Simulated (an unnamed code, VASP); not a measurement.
## Two plane-wave programs on KBr

File INCAR:

```
PREC     = Accurate       # precision mode
ENCUT    = 500            # plane-wave cutoff, eV
EDIFF    = 1E-6           # SCF threshold, eV
ISMEAR   = 0              # smearing method
SIGMA    = 0.02           # smearing width, eV
LREAL    = False          # projectors in reciprocal space
LASPH    = True           # aspherical terms in the spheres
NELM     = 120            # most SCF steps
ALGO     = Normal         # electronic algorithm
ISIF     = 2              # what is computed and relaxed
LWAVE    = False          # write WAVECAR
LCHARG   = True           # write CHGCAR
GGA      = PS             # functional
LELF     = True           # ELF
LVHAR    = True         
NBANDS   = 15             # bands
GGA_COMPAT= False
```

Contents of KPOINTS:

```
Automatic mesh
0
Gamma
  6 6 6
```

POSCAR

```
KBr
1.0
    0.0000000000      3.2749832239      3.2749832239
    3.2749832239      0.0000000000      3.2749832239
    3.2749832239      3.2749832239      0.0000000000
K Br
1 1
Direct
    0.0000000000      0.0000000000      0.0000000000
    0.5000000000      0.5000000000      0.5000000000
```

Input for the unnamed code:

```yaml
crystal:
  lattice:
    - [0.0, 3.2749832239, 3.2749832239]
    - [3.2749832239, 0.0, 3.2749832239]
    - [3.2749832239, 3.2749832239, 0.0]
  atoms:
    - { symbol: K, position: [0.0, 0.0, 0.0] }
    - { symbol: Br, position: [0.5, 0.5, 0.5] }
basis:
  ecutwfc: 420
kpoints:
  mp_grid: { grid: [6, 6, 6] }
  band_path: { path: [VBM, CBM], npoints: 2 }
hamiltonian:
  xc: pbesol
scf:
  occupations: { method: gaussian, width: 0.02 }
output:
  forces: true
  stress: true
  eigenvalues: true
checkpoint:
  read: start.run
  write: ck
  compress: false
  write_wavefunctions: false
  write_every: 100000
```

Alike in both runs: task single point; functional PBEsol; k mesh 6 × 6 × 6; occupations gaussian, width 0.02 eV; no spin polarisation.

|  | VASP | unnamed code |
| --- | --- | --- |
| version | VASP 6.6.1 | unnamed code |
| potentials or method | VASP PAW PBE potentials, release 64 (K_sv, Br) | scalar-relativistic, plane waves, PAW |
| plane-wave cutoff (eV) | 500 | 420 |
| valence electrons in the cell | 16 | 16 |

```tsv
	VASP	unnamed code	unnamed code less VASP
gap on the k mesh at the Fermi level (eV)	4.33	4.34	+0.003
least direct gap on the mesh (eV)	4.33	4.34	+0.003
pressure (GPa)	0.1	0.0	-0.05
```

VASP's potentials were made for PBE, not for PBEsol. With one functional, cell and mesh, what is left measures potentials, basis and numerics.
